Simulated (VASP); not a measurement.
A run of VASP 6.6.1 is set up as follows.

The input INCAR:

```
SYSTEM = WS2
PREC = Accurate
ENCUT = 520
EDIFF = 1E-7
ISMEAR = 0
SIGMA = 0.05
LREAL = .FALSE.
LASPH = .TRUE.
NELM = 80
ALGO = Normal
ISIF = 2
LWAVE = .FALSE.
LCHARG = .TRUE.
GGA = PS
LELF = .TRUE.
LVHAR = .TRUE.
NBANDS = 35
```

File KPOINTS:

```
regular mesh
0
G
  12 12 2
  0 0 0
```

Contents of POSCAR:

```
WS2
1.0
    3.1739402409      0.0000000000      0.0000000000
   -1.5869701204      2.7487128787      0.0000000000
    0.0000000000      0.0000000000     12.8084356442
W S
2 4
Direct
    0.3333333333      0.6666666667      0.2500000000
    0.6666666667      0.3333333333      0.7500000000
    0.3333333333      0.6666666667      0.6068585060
    0.6666666667      0.3333333333      0.1068585060
    0.3333333333      0.6666666667      0.8931414940
    0.6666666667      0.3333333333      0.3931414940
```

Potentials or basis: VASP PAW PBE potentials, release 64 (W_sv, S).

Launch:

```bash
$ cat potpaw_PBE.64/W_sv/POTCAR potpaw_PBE.64/S/POTCAR > POTCAR
$ mpirun -np 1 vasp_std > vasp.out
```

(1) Predict the band gap on the k mesh.

(2) What does it give for the largest force?

(3) Estimate the pressure.

## Answers

(1) 0.51 eV (least direct gap 1.22 eV).

(2) 3.854 eV/Å.

(3) -22.0 GPa.

Caveat: the cell differs from its parent crystal (atoms shifted along a free coordinate); the stress differs along the axes, from -39 to -14 GPa; the PAW data sets were made with another functional, which shifts forces and pressure a little; spin-orbit coupling is left out, which moves the levels of the heavy elements.

Run time: the PBEsol single point behind this (6 atoms in its input) took 75 s (wall time) on one MPI rank of Intel Xeon 6975P-C (Granite Rapids). The host was shared with other jobs.
